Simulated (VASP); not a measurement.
Wanted: the native input for a VASP 6.6.1 run.

* Task: single point
* Functional: LDA
* Potentials or basis: VASP PAW LDA potentials, release 64 (Ni)
* Cutoff: 520 eV
* k mesh: 6 × 6 × 6
* Occupations: fermi-dirac, width 0.1 eV
* Spin: no spin polarisation
* Dipole correction: no
* Further INCAR settings: ALGO = Normal; EDIFF = 1e-06; NBANDS = 50

The structure of Ni lies in POSCAR:

```
Ni
1.0
    4.3411701780      0.0000000000      0.0000000000
    0.0000000000      4.3411701780      0.0000000000
    0.0000000000      0.0000000000      4.3411701780
Ni
8
Direct
    0.0000000000      1.0000000000      0.0000000000
    0.5000000000      0.5000000000      0.5000000000
    0.2500000000      0.0000000000      0.5000000000
    0.7500000000      0.0000000000      0.5000000000
    0.5000000000      0.2500000000      1.0000000000
    0.5000000000      0.7500000000      1.0000000000
    1.0000000000      0.5000000000      0.2500000000
    1.0000000000      0.5000000000      0.7500000000
```

The input as run:

INCAR

```
SYSTEM = Ni
PREC     = Accurate       ! precision mode
ENCUT    = 520            ! plane-wave cutoff, eV
EDIFF    = 1E-6           ! SCF threshold, eV
ISMEAR   = -1             ! smearing method
SIGMA    = 0.1            ! smearing width, eV
LREAL    = .False.        ! projectors in reciprocal space
LASPH    = .True.         ! aspherical terms in the spheres
NELM     = 60             ! most SCF steps
ALGO     = Normal         ! electronic algorithm
ISIF     = 2              ! what is computed and relaxed
LWAVE    = .False.        ! write WAVECAR
LCHARG   = .False.        ! write CHGCAR
GGA      = CA             ! functional
NBANDS   = 50             ! bands
```

KPOINTS

```
regular mesh
0
Gamma
  6 6 6
  0 0 0
```

Potentials or basis: VASP PAW LDA potentials, release 64 (Ni).

The run is started by

```sh
$ cat potpaw_LDA.64/Ni/POTCAR > POTCAR
$ mpirun -np 1 vasp_std > vasp.out
```

Results of the run:

| Quantity | Value |
| --- | --- |
| Pressure | -0.1 GPa |
| Band gap on the k mesh | zero (bands 40 and 41 overlap by 0.16 eV) |

Caveat: the run has no spin polarisation.

Wall time 50 s on 1 thread of Intel(R) Xeon(R) Platinum 8488C (Sapphire Rapids), on a shared host, peak memory 0.18 GiB.
